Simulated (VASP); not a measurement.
# MgS (P6_3mc) in VASP: single point with PBE

Aim: the single point of MgS with PBE.

Everything below comes from runs of VASP 6.6.1. Logs are shortened: lines on timing, memory, paths and dates and some standing lists are left out, and cuts for length are marked.

## (1) The cell of the first run

The structure is hexagonal, space group P6_3mc (No. 186). Conventional cell: a = 4.029 Å, b = 4.029 Å, c = 6.454 Å, α = 90.00°, β = 90.00°, γ = 120.00°. Mg (site symmetry 3m) has 4 S at 2.45 to 2.46 Å within 3.2 Å. Within 3.2 Å of S (site symmetry 3m) lie 4 Mg at 2.45 to 2.46 Å.

## (2) Single point, PBE

File INCAR:

```
ALGO = Normal
EDIFF = 1E-6
ENCUT = 600
GGA = PE
GGA_COMPAT = False
ISIF = 2
ISMEAR = 0
LASPH = True
LCHARG = False
LREAL = False
LWAVE = False
NBANDS = 16
NELM = 120
PREC = Accurate
SIGMA = 0.01
```

File KPOINTS:

```
k-points
0
Gamma
  6 6 2
```

File POSCAR:

```
MgS
1.0
    4.0286647985      0.0000000000      0.0000000000
   -2.0143323992      3.4889260588      0.0000000000
    0.0000000000      0.0000000000      6.4542161630
Mg S
2 2
Direct
    0.6666666667      0.3333333333      0.4971196672
    0.3333333333      0.6666666667      0.9971196672
    0.3333333333      0.6666666667      0.3778793328
    0.6666666667      0.3333333333      0.8778793328
```

Potentials or basis: VASP PAW PBE potentials, release 64 (Mg, S).

Launch:

```console
$ cat potpaw_PBE.64/Mg/POTCAR potpaw_PBE.64/S/POTCAR > POTCAR
$ mpirun -np 1 vasp_std > vasp.out
```

OUTCAR:

```text
EDIFF = 1E-6
   ENCUT = 600
   GGA = PE
   ISIF = 2
   ISMEAR = 0
   LASPH = True
   LREAL = False
   NELM = 120
   PREC = Accurate

 ion  position               nearest neighbor table
   1  0.667  0.333  0.497-   3 2.45   3 2.45   3 2.45   4 2.46
   2  0.333  0.667  0.997-   4 2.45   4 2.45   4 2.45   3 2.46
   3  0.333  0.667  0.378-   1 2.45   1 2.45   1 2.45   2 2.46
   4  0.667  0.333  0.878-   2 2.45   2 2.45   2 2.45   1 2.46

  LATTYP: Found a hexagonal cell.
 ALAT       =     4.0286647985
 C/A-ratio  =     1.6020732639

  Lattice vectors:

 A1 = (   4.0286647985,   0.0000000000,   0.0000000000)
 A2 = (  -2.0143323992,   3.4889260588,   0.0000000000)
 A3 = (   0.0000000000,   0.0000000000,   6.4542161630)

Analysis of symmetry for initial positions (statically):
=====================================================================
 Subroutine PRICEL returns:
 Original cell was already a primitive cell.

 Routine SETGRP: Setting up the symmetry group for a
 hexagonal supercell.

 Subroutine GETGRP returns: Found 12 space group operations
 (whereof  6 operations were pure point group operations)
 out of a pool of 24 trial point group operations.

The static configuration has the point symmetry C_3v.
 The point group associated with its full space group is C_6v.

Analysis of symmetry for dynamics (positions and initial velocities):
=====================================================================
 Subroutine PRICEL returns:
 Original cell was already a primitive cell.

 Routine SETGRP: Setting up the symmetry group for a
 hexagonal supercell.

 Subroutine GETGRP returns: Found 12 space group operations
 (whereof  6 operations were pure point group operations)
 out of a pool of 24 trial point group operations.

The dynamic configuration has the point symmetry C_3v.
 The point group associated with its full space group is C_6v.

 Subroutine INISYM returns: Found 12 space group operations
 (whereof  6 operations are pure point group operations),
 and found     1 'primitive' translations

----------------------------------------------------------------------------------------

                                     Primitive cell

  volume of cell :      90.7186

  direct lattice vectors                    reciprocal lattice vectors
     4.028664799  0.000000000  0.000000000     0.248221197  0.143310575  0.000000000
    -2.014332399  3.488926059  0.000000000     0.000000000  0.286621150  0.000000000
     0.000000000  0.000000000  6.454216163     0.000000000  0.000000000  0.154937482

  length of vectors
     4.028664799  4.028664798  6.454216163     0.286621150  0.286621150  0.154937482

  position of ions in fractional coordinates (direct lattice)
     0.666666667  0.333333333  0.497119667
     0.333333333  0.666666667  0.997119667
     0.333333333  0.666666667  0.377879333
     0.666666667  0.333333333  0.877879333

  ion indices of the primitive-cell ions
   primitive index   ion index
                 1           1
                 2           2
                 3           3
                 4           4

----------------------------------------------------------------------------------------

 KPOINTS: k-points

Automatic generation of k-mesh.
 Grid dimensions read from file:
 generate k-points for:    6    6    2

 Generating k-lattice:

  Cartesian coordinates                     Fractional coordinates (reciprocal lattice)
     0.041370200  0.023885096  0.000000000     0.166666667  0.000000000  0.000000000
     0.000000000  0.047770192  0.000000000     0.000000000  0.166666667  0.000000000
     0.000000000  0.000000000  0.077468741     0.000000000  0.000000000  0.500000000

  Length of vectors
     0.047770192  0.047770192  0.077468741

  Shift w.r.t. Gamma in fractional coordinates (k-lattice)
     0.000000000  0.000000000  0.000000000

 Subroutine IBZKPT returns following result:
 ===========================================

 Found     14 irreducible k-points:

 Following reciprocal coordinates:
            Coordinates               Weight
  0.000000  0.000000  0.000000      1.000000
  0.166667 -0.000000  0.000000      6.000000
  0.333333  0.000000  0.000000      6.000000
  0.500000  0.000000  0.000000      3.000000
  0.166667  0.166667  0.000000      6.000000
  0.333333  0.166667  0.000000     12.000000
  0.333333  0.333333  0.000000      2.000000
  0.000000  0.000000  0.500000      1.000000
  0.166667 -0.000000  0.500000      6.000000
  0.333333  0.000000  0.500000      6.000000
  0.500000  0.000000  0.500000      3.000000
  0.166667  0.166667  0.500000      6.000000
  0.333333  0.166667  0.500000     12.000000
  0.333333  0.333333  0.500000      2.000000
   k-points           NKPTS =     14   k-points in BZ     NKDIM =     14   number of bands    NBANDS=     16
   number of dos      NEDOS =    301   number of ions     NIONS =      4
   total plane-waves  NPLWV =  55296
   dimension x,y,z NGX =    32 NGY =   32 NGZ =   54
   dimension x,y,z NGXF=    64 NGYF=   64 NGZF=  108
   ions per type =               2   2
   NGX,Y,Z   is equivalent  to a cutoff of  13.21, 13.21, 13.91 a.u.
   NGXF,Y,Z  is equivalent  to a cutoff of  26.41, 26.41, 27.82 a.u.
 SYSTEM =  unknown system
   PREC   = accura    normal or accurate (medium, high low for compatibility)
   ISTART =      0    job   : 0-new  1-cont  2-samecut
   ICHARG =      2    charge: 1-file 2-atom 10-const
   ISPIN  =      1    spin polarized calculation?
   LNONCOLLINEAR =      F non collinear calculations
   LSORBIT =      F    spin-orbit coupling
   LASPH  =      T    aspherical Exc in radial PAW
   ENCUT  =  600.0 eV  44.10 Ry    6.64 a.u.   8.05  8.05 12.89*2*pi/ulx,y,z
   NELM   =    120;   NELMIN=  2; NELMDL= -5     # of ELM steps
   EDIFF  = 0.1E-05   stopping-criterion for ELM
   LREAL  =      F    real-space projection
   EDIFFG = 0.1E-04   stopping-criterion for IOM
   NSW    =      0    number of steps for IOM
   IBRION =     -1    ionic relax: 0-MD 1-quasi-New 2-CG
   NFREE  =      0    steps in history (QN), initial steepest desc. (CG)
   ISIF   =      2    stress and relaxation
   ISYM   =      2    0-nonsym 1-usesym 2-fastsym
   POTIM  = 0.5000    time-step for ionic-motion
   TEBEG  =    0.0;   TEEND  =   0.0 temperature during run
   PSTRESS=    0.0 pullay stress
   NELECT =      16.0000    total number of electrons
   NUPDOWN=      -1.0000    fix difference up-down
   EMIN   =  10.00;   EMAX   =-10.00  energy-range for DOS
   EFERMI =   0.00;   METHOD = LEGACY
   ISMEAR =     0;   SIGMA  =   0.01  broadening in eV -4-tet -1-fermi 0-gaus
   EFERMI_NEDOS =   21; number of points for ismear=-14 and -15
   IALGO  =     38    algorithm
   IMIX   =      4    mixing-type and parameters
     AMIX     =   0.40;   BMIX     =  1.00
     AMIX_MAG =   1.60;   BMIX_MAG =  1.00
  volume/ion in A,a.u.               =      22.68       153.05
  Fermi-wavevector in a.u.,A,eV,Ry     =   0.918085  1.734928 11.468069  0.842879
  Thomas-Fermi vector in A             =   2.043126
   LORBIT       =      0    0 simple, 1 ext, 2 COOP (PROOUT), +10 PAW based schemes
   GGA     = PE    functional components
   LHFCALC =     F    Hartree Fock is set to
   AEXX    =    0.0000 exact exchange contribution
   IVDW    =     0    specifies the selected vdW correction
   LEPSILON=     F    determine dielectric tensor
   LRPA    =     F    only Hartree local field effects (RPA)
 non-spin polarized calculation
 Gauss-broadening in eV      SIGMA  =   0.01
  energy-cutoff  :      600.00
  volume of cell :       90.72
 maximum number of plane-waves:      3058
   NGX = 17   NGY = 17   NGZ = 25

 number of electron      15.9999999 magnetization

 Free energy of the ion-electron system (eV)
  ---------------------------------------------------
  ext. energy  EPLUGINS =         0.00000000
  ---------------------------------------------------
  free energy    TOTEN  =       -16.97607348 eV

  energy without entropy =      -16.97607348  energy(sigma->0) =      -16.97607348

 E-fermi :   1.2270     XC(G=0):  -8.3812

 val. band max:        1.1603484909   @ k =   0.0000   0.0000   0.0000
 cond. band min:       4.6252643087   @ k =   0.0000   0.0000   0.0000
 fundamental gap:      3.4649158178
 Fermi energy:         1.2270142608

 k-point     1 :       0.0000    0.0000    0.0000
  band No.  band energies     occupation
      1     -10.2137      2.00000
      2      -9.4926      2.00000
      3      -2.0396      2.00000
      4       0.6371      2.00000
      5       0.6371      2.00000
      6       1.0477      2.00000
[... 8 lines left out ...]
     15       9.7054      0.00000
     16      10.2919      0.00000

 k-point     2 :       0.1667   -0.0000    0.0000
  band No.  band energies     occupation
      1     -10.0808      2.00000
      2      -9.4282      2.00000
      3      -1.8272      2.00000
      4      -0.1248      2.00000
      5       0.2624      2.00000
      6       0.4319      2.00000
[... 8 lines left out ...]
     15       9.8193      0.00000
     16       9.9276      0.00000

 k-point     3 :       0.3333    0.0000    0.0000
  band No.  band energies     occupation
      1      -9.7648      2.00000
      2      -9.3199      2.00000
      3      -1.4087      2.00000
      4      -1.1482      2.00000
      5      -0.7858      2.00000
      6       0.1061      2.00000
[... 8 lines left out ...]
     15       9.8130      0.00000
     16      11.3623      0.00000

 k-point     4 :       0.5000    0.0000    0.0000
  band No.  band energies     occupation
      1      -9.5472      2.00000
      2      -9.3079      2.00000
      3      -1.8129      2.00000
      4      -1.2520      2.00000
      5      -0.6976      2.00000
      6      -0.0329      2.00000
[... 8 lines left out ...]
     15      10.2251      0.00000
     16      12.2963      0.00000
[... 134 lines left out ...]
 k-point    12 :       0.1667    0.1667    0.5000
  band No.  band energies     occupation
      1      -9.6094      2.00000
      2      -9.6094      2.00000
      3      -1.2665      2.00000
      4      -1.2665      2.00000
      5       0.1631      2.00000
      6       0.1631      2.00000
[... 8 lines left out ...]
     15      10.0941      0.00000
     16      10.0941      0.00000

 k-point    13 :       0.3333    0.1667    0.5000
  band No.  band energies     occupation
      1      -9.4269      2.00000
      2      -9.4269      2.00000
      3      -1.7129      2.00000
      4      -1.7129      2.00000
      5      -0.2388      2.00000
      6      -0.2388      2.00000
[... 8 lines left out ...]
     15      10.5747      0.00000
     16      10.5747      0.00000

 k-point    14 :       0.3333    0.3333    0.5000
  band No.  band energies     occupation
      1      -9.3641      2.00000
      2      -9.3641      2.00000
      3      -1.5988      2.00000
      4      -1.5988      2.00000
      5      -0.7945      2.00000
      6      -0.7945      2.00000
[... 8 lines left out ...]
     15      10.5020      0.00000
     16      10.5020      0.00000

------------------------ aborting loop because EDIFF is reached ----------------------------------------

  FORCE on cell =-STRESS in cart. coord.  units (eV):
  Direction    XX          YY          ZZ          XY          YZ          ZX
  --------------------------------------------------------------------------------------
  -------------------------------------------------------------------------------------
  Total        0.5359327      0.5359327      0.5066773      0.0000000      0.0000000      0.0000000
  in kB        9.4650825      9.4650825      8.9484042      0.0000000      0.0000000      0.0000000
  external PRESSURE =       9.2928564 kB  Pullay stress =       0.0000000 kB

 VOLUME and BASIS-vectors are now :
 -----------------------------------------------------------------------------
  energy-cutoff  :      600.00
  volume of cell :       90.72
      direct lattice vectors                 reciprocal lattice vectors
     4.028664799  0.000000000  0.000000000     0.248221197  0.143310575  0.000000000
    -2.014332399  3.488926059  0.000000000     0.000000000  0.286621150  0.000000000
     0.000000000  0.000000000  6.454216163     0.000000000  0.000000000  0.154937482

 POSITION                                       TOTAL-FORCE (eV/Angst)
 -----------------------------------------------------------------------------------
      2.01433      1.16298      3.20852        -0.000000      0.000000     -0.002612
     -0.00000      2.32595      6.43563        -0.000000      0.000000     -0.002612
     -0.00000      2.32595      2.43891        -0.000000      0.000000      0.002612
      2.01433      1.16298      5.66602         0.000000      0.000000      0.002612
 -----------------------------------------------------------------------------------
    total drift:                               -0.000000      0.000000      0.000180

  FREE ENERGIE OF THE ION-ELECTRON SYSTEM (eV)
  ---------------------------------------------------
  free  energy   TOTEN  =       -16.9760734789 eV

  energy  without entropy=      -16.9760734789  energy(sigma->0) =      -16.97607348
```

Run time: 16 s. Hardware: 1 thread of Intel Xeon Platinum 8488C (Sapphire Rapids), shared host; peak memory 0.22 GiB.

Results:

| Quantity | Value |
| --- | --- |
| Free energy | -16.9761 eV |
| Pressure | 0.9 GPa |
| Band gap on the k mesh | 3.46 eV |

Forces in eV/Å, atoms in the order of the input:
```
Mg   0.000  0.000 -0.003
Mg   0.000  0.000 -0.003
S    0.000  0.000  0.003
S    0.000  0.000  0.003
```

Caveat: the k points lie up to 0.49 Å⁻¹ apart.
